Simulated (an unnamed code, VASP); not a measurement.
## AlGa3As2: VASP beside the unnamed code

The input INCAR:

```
ALGO = Fast
EDIFF = 1E-7
EDIFFG = -0.04
ENCUT = 600
GGA = PE
IBRION = 2
ISIF = 3
ISMEAR = 0
LASPH = True
LCHARG = False
LREAL = False
LWAVE = False
NELM = 100
NSW = 90
PREC = Accurate
SIGMA = 0.1
```

KPOINTS

```
k-points
0
Gamma
  3 3 6
```

File POSCAR:

```
AlGa3As2
1.0
    6.2008390500      0.0000000000      0.0000000000
   -3.1004195300      5.3700841400      0.0000000000
    0.0000000000      0.0000000000      3.3478065300
Al Ga As
1 3 2
Direct
    0.0000000000      0.0000000000      0.0000000000
    0.5000000000      0.5000000000      0.5000000000
    0.5000000000      0.0000000000      0.5000000000
    0.0000000000      0.5000000000      0.5000000000
    0.6666666700      0.3333333300      0.0000000000
    0.3333333300      0.6666666700      0.0000000000
```

Input for the unnamed code:

```yaml
crystal:
  lattice:
    - [6.20083905, 0.0, 0.0]
    - [-3.10041953, 5.37008414, 0.0]
    - [0.0, 0.0, 3.34780653]
  atoms:
    - { symbol: Al, position: [0.0, 0.0, 0.0] }
    - { symbol: Ga, position: [0.5, 0.5, 0.5] }
    - { symbol: Ga, position: [0.5, 0.0, 0.5] }
    - { symbol: Ga, position: [0.0, 0.5, 0.5] }
    - { symbol: As, position: [0.66666667, 0.33333333, 0.0] }
    - { symbol: As, position: [0.33333333, 0.66666667, 0.0] }
basis:
  ecutwfc: 420
kpoints:
  mp_grid: { grid: [3, 3, 6] }
hamiltonian:
  xc: pbe
scf:
  occupations: { method: gaussian, width: 0.1 }
  lower_state_search: "off"
output:
  forces: true
  stress: true
  eigenvalues: true
relax:
  adjacent_minimum: "off"
  f_tol: 0.04
  max_steps: 70
  cell: { stress_tol: 0.4 }
```

Change from the starting cell: species swapped into the LaB2Ir3 type (P6/mmm, No. 191).

Alike in both runs: task relaxation of cell and atoms; functional PBE; k mesh 3 × 3 × 6; occupations gaussian, width 0.1 eV; no spin polarisation.

|  | VASP | unnamed code |
| --- | --- | --- |
| version | VASP 6.6.1 | unnamed code |
| potentials or method | VASP PAW PBE potentials, release 64 (Al, Ga_d, As), cutoff 600 eV | scalar-relativistic, plane waves, PAW |
| valence electrons in the cell | 52 | 72 |

|  | VASP | unnamed code | unnamed code less VASP |
| --- | --- | --- | --- |
| gap on the k mesh at the Fermi level, each at its own relaxed structure (eV) | none | none | - |
| relaxed volume (Å³/atom) | 23.43 | 23.41 | -0.019 |
| relaxed cell length with the largest relative difference (Å) | 3.664 | 3.635 | -0.0285 |

A gap of «none» marks a metal or a gap that the smearing closes. VASP's potentials hold 52 valence electrons a cell and the unnamed code's 72, so a difference there can come from the potentials and not from the codes.

The k mesh is coarse, so the values compare programs but aren't converged. Noted on VASP's run: the volume moved by over 15 %.

Cost of the runs:

|  | VASP | unnamed code |
| --- | --- | --- |
| wall time | not given | 21 s |
| run on | 1 core | 1 thread |
| processor | Intel Xeon 6975P-C | AMD EPYC 7R43 (Zen 3) |
| launch command | `mpirun -np 1 vasp_std > vasp.out` | `dft run input.yaml --threads 1 --pin off --max-ram 2560MiB --backend cpu --events-out ev --progress --plain --runs-dir out` |

Each time is that of a single run on a host shared with other jobs, which can slow it. The unnamed code's time covers its whole relaxation, of 5 steps. The unnamed code was a development build.
